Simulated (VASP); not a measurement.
# AlGaAs2 (P-4m2) in VASP: a series of runs

The runs below take AlGaAs2 through single point, with PBE, HSE06.

Program: VASP 6.6.1. These are calculated values, not measurements. Logs are shortened: lines on timing, memory, paths and dates and some standing lists are left out, and cuts for length are marked.

## 1. The cell of the first run

Symmetry: P-4m2, No. 115, tetragonal system. The conventional cell has a = 4.016 Å, b = 4.016 Å, c = 5.662 Å, α = 90.00°, β = 90.00°, γ = 90.00°. Within 3.2 Å of Al (site symmetry -4m2) lie 4 As at 2.45 Å. Within 3.2 Å of As (site symmetry 2mm) lie 2 Al at 2.45 Å and 2 Ga at 2.46 Å. Within 3.2 Å of Ga (site symmetry -4m2) lie 4 As at 2.46 Å.

## 2. Single point, PBE

Contents of INCAR:

```
SYSTEM = AlGaAs2
ALGO = Normal ; EDIFF = 1E-6
ENCUT = 500 ; GGA = PE
GGA_COMPAT = .FALSE. ; ISIF = 2
ISMEAR = 0 ; LASPH = .TRUE.
LCHARG = .FALSE. ; LREAL = .FALSE.
LWAVE = .FALSE. ; NBANDS = 21
NELM = 120 ; PREC = Accurate
SIGMA = 0.01
```

Contents of KPOINTS:

```
k-points
0
G
  6 6 4
  0 0 0
```

Contents of POSCAR:

```
AlGaAs2
1.0
    4.0155116269      0.0000000000      0.0000000000
    0.0000000000      4.0155116269      0.0000000000
    0.0000000000      0.0000000000      5.6623033954
Al As Ga
1 2 1
Direct
    0.0000000000      0.0000000000      0.0000000000
    0.0000000000      0.5000000000      0.2492713590
    0.5000000000      0.0000000000      0.7507286410
    0.5000000000      0.5000000000      0.5000000000
```

Potentials or basis: VASP PAW PBE potentials, release 64 (Al, As, Ga_d).

On the command line:

```sh
$ cat potpaw_PBE.64/Al/POTCAR potpaw_PBE.64/As/POTCAR potpaw_PBE.64/Ga_d/POTCAR > POTCAR
$ mpirun -np 1 vasp_std > vasp.out
```

OUTCAR:

```text
SYSTEM = AlGaAs2
   EDIFF = 1E-6
   ENCUT = 500
   GGA = PE
   ISIF = 2
   ISMEAR = 0
   LASPH = .TRUE.
   LREAL = .FALSE.
   NELM = 120
   PREC = Accurate

 ion  position               nearest neighbor table
   1  0.000  0.000  0.000-   2 2.45   3 2.45   2 2.45   3 2.45
   2  0.000  0.500  0.249-   1 2.45   1 2.45   4 2.46   4 2.46
   3  0.500  0.000  0.751-   1 2.45   1 2.45   4 2.46   4 2.46
   4  0.500  0.500  0.500-   2 2.46   3 2.46   3 2.46   2 2.46

  LATTYP: Found a simple tetragonal cell.
 ALAT       =     4.0155116269
 C/A-ratio  =     1.4101075832

  Lattice vectors:

 A1 = (   4.0155116269,   0.0000000000,   0.0000000000)
 A2 = (   0.0000000000,   4.0155116269,   0.0000000000)
 A3 = (   0.0000000000,   0.0000000000,   5.6623033954)

Analysis of symmetry for initial positions (statically):
=====================================================================
 Subroutine PRICEL returns:
 Original cell was already a primitive cell.

 Routine SETGRP: Setting up the symmetry group for a
 simple tetragonal supercell.

 Subroutine GETGRP returns: Found  8 space group operations
 (whereof  8 operations were pure point group operations)
 out of a pool of 16 trial point group operations.

The static configuration has the point symmetry D_2d.

Analysis of symmetry for dynamics (positions and initial velocities):
=====================================================================
 Subroutine PRICEL returns:
 Original cell was already a primitive cell.

 Routine SETGRP: Setting up the symmetry group for a
 simple tetragonal supercell.

 Subroutine GETGRP returns: Found  8 space group operations
 (whereof  8 operations were pure point group operations)
 out of a pool of 16 trial point group operations.

The dynamic configuration has the point symmetry D_2d.

 Subroutine INISYM returns: Found  8 space group operations
 (whereof  8 operations are pure point group operations),
 and found     1 'primitive' translations

----------------------------------------------------------------------------------------

                                     Primitive cell

  volume of cell :      91.3009

  direct lattice vectors                    reciprocal lattice vectors
     4.015511627  0.000000000  0.000000000     0.249034268  0.000000000  0.000000000
     0.000000000  4.015511627  0.000000000     0.000000000  0.249034268  0.000000000
     0.000000000  0.000000000  5.662303395     0.000000000  0.000000000  0.176606573

  length of vectors
     4.015511627  4.015511627  5.662303395     0.249034268  0.249034268  0.176606573

  position of ions in fractional coordinates (direct lattice)
     0.000000000  0.000000000  0.000000000
     0.000000000  0.500000000  0.249271359
     0.500000000  0.000000000  0.750728641
     0.500000000  0.500000000  0.500000000

  ion indices of the primitive-cell ions
   primitive index   ion index
                 1           1
                 2           2
                 3           3
                 4           4

----------------------------------------------------------------------------------------

 KPOINTS: k-points

Automatic generation of k-mesh.
 Grid dimensions read from file:
 generate k-points for:    6    6    4

 Generating k-lattice:

  Cartesian coordinates                     Fractional coordinates (reciprocal lattice)
     0.041505711  0.000000000  0.000000000     0.166666667  0.000000000  0.000000000
     0.000000000  0.041505711  0.000000000     0.000000000  0.166666667  0.000000000
     0.000000000  0.000000000  0.044151643     0.000000000  0.000000000  0.250000000

  Length of vectors
     0.041505711  0.041505711  0.044151643

  Shift w.r.t. Gamma in fractional coordinates (k-lattice)
     0.000000000  0.000000000  0.000000000

 Subroutine IBZKPT returns following result:
 ===========================================

 Found     30 irreducible k-points:

 Following reciprocal coordinates:
            Coordinates               Weight
  0.000000  0.000000  0.000000      1.000000
  0.166667  0.000000  0.000000      4.000000
  0.333333  0.000000  0.000000      4.000000
  0.500000  0.000000  0.000000      2.000000
  0.166667  0.166667  0.000000      4.000000
  0.333333  0.166667  0.000000      8.000000
[... 16 lines left out ...]
  0.333333  0.000000  0.500000      4.000000
  0.500000  0.000000  0.500000      2.000000
 [... further k-points ...]
   k-points           NKPTS =     30   k-points in BZ     NKDIM =     30   number of bands    NBANDS=     21
   number of dos      NEDOS =    301   number of ions     NIONS =      4
   total plane-waves  NPLWV =  37800
   dimension x,y,z NGX =    30 NGY =   30 NGZ =   42
   dimension x,y,z NGXF=    60 NGYF=   60 NGZF=   84
   ions per type =               1   2   1
   NGX,Y,Z   is equivalent  to a cutoff of  12.42, 12.42, 12.33 a.u.
   NGXF,Y,Z  is equivalent  to a cutoff of  24.84, 24.84, 24.66 a.u.
 SYSTEM =  AlGaAs2
   PREC   = accura    normal or accurate (medium, high low for compatibility)
   ISTART =      0    job   : 0-new  1-cont  2-samecut
   ICHARG =      2    charge: 1-file 2-atom 10-const
   ISPIN  =      1    spin polarized calculation?
   LNONCOLLINEAR =      F non collinear calculations
   LSORBIT =      F    spin-orbit coupling
   LASPH  =      T    aspherical Exc in radial PAW
   ENCUT  =  500.0 eV  36.75 Ry    6.06 a.u.   7.32  7.32 10.32*2*pi/ulx,y,z
   NELM   =    120;   NELMIN=  2; NELMDL= -5     # of ELM steps
   EDIFF  = 0.1E-05   stopping-criterion for ELM
   LREAL  =      F    real-space projection
   EDIFFG = 0.1E-04   stopping-criterion for IOM
   NSW    =      0    number of steps for IOM
   IBRION =     -1    ionic relax: 0-MD 1-quasi-New 2-CG
   NFREE  =      0    steps in history (QN), initial steepest desc. (CG)
   ISIF   =      2    stress and relaxation
   ISYM   =      2    0-nonsym 1-usesym 2-fastsym
   POTIM  = 0.5000    time-step for ionic-motion
   TEBEG  =    0.0;   TEEND  =   0.0 temperature during run
   PSTRESS=    0.0 pullay stress
   NELECT =      26.0000    total number of electrons
   NUPDOWN=      -1.0000    fix difference up-down
   EMIN   =  10.00;   EMAX   =-10.00  energy-range for DOS
   EFERMI =   0.00;   METHOD = LEGACY
   ISMEAR =     0;   SIGMA  =   0.01  broadening in eV -4-tet -1-fermi 0-gaus
   EFERMI_NEDOS =   21; number of points for ismear=-14 and -15
   IALGO  =     38    algorithm
   IMIX   =      4    mixing-type and parameters
     AMIX     =   0.40;   BMIX     =  1.00
     AMIX_MAG =   1.60;   BMIX_MAG =  1.00
  volume/ion in A,a.u.               =      22.83       154.03
  Fermi-wavevector in a.u.,A,eV,Ry     =   1.077063  2.035353 15.783629  1.160064
  Thomas-Fermi vector in A             =   2.212964
   LORBIT       =      0    0 simple, 1 ext, 2 COOP (PROOUT), +10 PAW based schemes
   GGA     = PE    functional components
   LHFCALC =     F    Hartree Fock is set to
   AEXX    =    0.0000 exact exchange contribution
   IVDW    =     0    specifies the selected vdW correction
   LEPSILON=     F    determine dielectric tensor
   LRPA    =     F    only Hartree local field effects (RPA)
 non-spin polarized calculation
 Gauss-broadening in eV      SIGMA  =   0.01
  energy-cutoff  :      500.00
  volume of cell :       91.30
 maximum number of plane-waves:      2348
 NGX is ok and might be reduce to    30
   NGX = 15   NGY = 15   NGZ = 21

 number of electron      26.0000009 magnetization

 Free energy of the ion-electron system (eV)
  ---------------------------------------------------
  ext. energy  EPLUGINS =         0.00000000
  ---------------------------------------------------
  free energy    TOTEN  =       -17.61261078 eV

  energy without entropy =      -17.61261078  energy(sigma->0) =      -17.61261078

 E-fermi :   3.9464     XC(G=0):  -9.2784

 val. band max:        3.8276391556   @ k =   0.0000   0.0000   0.0000
 cond. band min:       4.9019400996   @ k =   0.0000   0.0000   0.0000
 fundamental gap:      1.0743009440
 Fermi energy:         3.9464218086

 k-point     1 :       0.0000    0.0000    0.0000
  band No.  band energies     occupation
      1     -10.8194      2.00000
      2     -10.7459      2.00000
      3     -10.7459      2.00000
      4     -10.7061      2.00000
      5     -10.6849      2.00000
      6      -8.4115      2.00000
[... 13 lines left out ...]
     20      11.9780      0.00000
     21      13.2636      0.00000

 k-point     2 :       0.1667    0.0000    0.0000
  band No.  band energies     occupation
      1     -10.8143      2.00000
      2     -10.7557      2.00000
      3     -10.7454      2.00000
      4     -10.7037      2.00000
      5     -10.6871      2.00000
      6      -8.2157      2.00000
[... 13 lines left out ...]
     20      12.0251      0.00000
     21      12.7472      0.00000

 k-point     3 :       0.3333    0.0000    0.0000
  band No.  band energies     occupation
      1     -10.8065      2.00000
      2     -10.7724      2.00000
      3     -10.7445      2.00000
      4     -10.6984      2.00000
      5     -10.6915      2.00000
      6      -7.6733      2.00000
[... 13 lines left out ...]
     20      10.8981      0.00000
     21      11.3303      0.00000

 k-point     4 :       0.5000    0.0000    0.0000
  band No.  band energies     occupation
      1     -10.8053      2.00000
      2     -10.7780      2.00000
      3     -10.7440      2.00000
      4     -10.6955      2.00000
      5     -10.6937      2.00000
      6      -7.0381      2.00000
[... 13 lines left out ...]
     20       9.6963      0.00000
     21      10.0083      0.00000

 k-point     5 :       0.1667    0.1667    0.0000
  band No.  band energies     occupation
      1     -10.8097      2.00000
      2     -10.7619      2.00000
      3     -10.7461      2.00000
      4     -10.7018      2.00000
      5     -10.6895      2.00000
      6      -8.0231      2.00000
[... 13 lines left out ...]
     20      10.9476      0.00000
     21      10.9505      0.00000

 k-point     6 :       0.3333    0.1667    0.0000
  band No.  band energies     occupation
      1     -10.8036      2.00000
      2     -10.7760      2.00000
      3     -10.7428      2.00000
      4     -10.6973      2.00000
      5     -10.6944      2.00000
      6      -7.4919      2.00000
[... 13 lines left out ...]
     20      10.3762      0.00000
     21      10.8260      0.00000

 k-point     7 :       0.5000    0.1667    0.0000
  band No.  band energies     occupation
      1     -10.8037      2.00000
      2     -10.7805      2.00000
      3     -10.7408      2.00000
      4     -10.6968      2.00000
      5     -10.6946      2.00000
      6      -6.8720      2.00000
[... 13 lines left out ...]
     20      11.5978      0.00000
     21      11.7232      0.00000
[... 291 lines left out ...]
      1     -10.7999      2.00000
      2     -10.7999      2.00000
      3     -10.7207      2.00000
      4     -10.7056      2.00000
      5     -10.6907      2.00000
      6      -6.1814      2.00000
[... 13 lines left out ...]
     20      12.1464      0.00000
     21      12.6659      0.00000

 k-point    21 :       0.0000    0.0000    0.5000
  band No.  band energies     occupation
      1     -10.8238      2.00000
      2     -10.7463      2.00000
      3     -10.7463      2.00000
      4     -10.7051      2.00000
      5     -10.6849      2.00000
      6      -7.7090      2.00000
[... 13 lines left out ...]
     20      10.7843      0.00000
     21      10.7845      0.00000

 k-point    22 :       0.1667    0.0000    0.5000
  band No.  band energies     occupation
      1     -10.8186      2.00000
      2     -10.7559      2.00000
      3     -10.7458      2.00000
      4     -10.7024      2.00000
      5     -10.6871      2.00000
      6      -7.5505      2.00000
[... 13 lines left out ...]
     20       9.7451      0.00000
     21      10.1344      0.00000

 k-point    23 :       0.3333    0.0000    0.5000
  band No.  band energies     occupation
      1     -10.8105      2.00000
      2     -10.7725      2.00000
      3     -10.7448      2.00000
      4     -10.6971      2.00000
      5     -10.6915      2.00000
      6      -7.1744      2.00000
[... 13 lines left out ...]
     20      11.0729      0.00000
     21      11.3295      0.00000

 k-point    24 :       0.5000    0.0000    0.5000
  band No.  band energies     occupation
      1     -10.8088      2.00000
      2     -10.7783      2.00000
      3     -10.7443      2.00000
      4     -10.6942      2.00000
      5     -10.6937      2.00000
      6      -6.9419      2.00000
[... 13 lines left out ...]
     20      11.5082      0.00000
     21      11.6337      0.00000

 [... further k-points ...]
[... 5 lines left out ...]
  --------------------------------------------------------------------------------------
  -------------------------------------------------------------------------------------
  Total        1.4261955      1.4261955      1.3990257      0.0000000      0.0000000     -0.0000000
  in kB       25.0273422     25.0273422     24.5505573      0.0000000      0.0000000     -0.0000000
  external PRESSURE =      24.8684139 kB  Pullay stress =       0.0000000 kB

 VOLUME and BASIS-vectors are now :
 -----------------------------------------------------------------------------
  energy-cutoff  :      500.00
  volume of cell :       91.30
      direct lattice vectors                 reciprocal lattice vectors
     4.015511627  0.000000000  0.000000000     0.249034268  0.000000000  0.000000000
     0.000000000  4.015511627  0.000000000     0.000000000  0.249034268  0.000000000
     0.000000000  0.000000000  5.662303395     0.000000000  0.000000000  0.176606573

 POSITION                                       TOTAL-FORCE (eV/Angst)
 -----------------------------------------------------------------------------------
      0.00000      0.00000      0.00000         0.000000     -0.000000      0.000000
      0.00000      2.00776      1.41145         0.000000     -0.000000     -0.057434
      2.00776      0.00000      4.25085         0.000000     -0.000000      0.057434
      2.00776      2.00776      2.83115        -0.000000      0.000000      0.000000
 -----------------------------------------------------------------------------------
    total drift:                                0.000000      0.000000      0.000000

  FREE ENERGIE OF THE ION-ELECTRON SYSTEM (eV)
  ---------------------------------------------------
  free  energy   TOTEN  =       -17.6126107786 eV

  energy  without entropy=      -17.6126107786  energy(sigma->0) =      -17.61261078
```

Wall time 66 s (1 thread of Intel Xeon 8481C, shared host); peak memory 0.22 GiB.

What came out:

```yaml
Free_energy: -17.6126 eV
Pressure: 2.5 GPa
Largest_force: 0.057 eV/Å
Band_gap_on_the_k_mesh: 1.07 eV
```

Forces on the atoms (eV/Å):
```
Al   0.000  0.000  0.000
As   0.000  0.000 -0.057
As   0.000  0.000  0.057
Ga   0.000  0.000  0.000
```

(Part 1 of 2 ends here.)
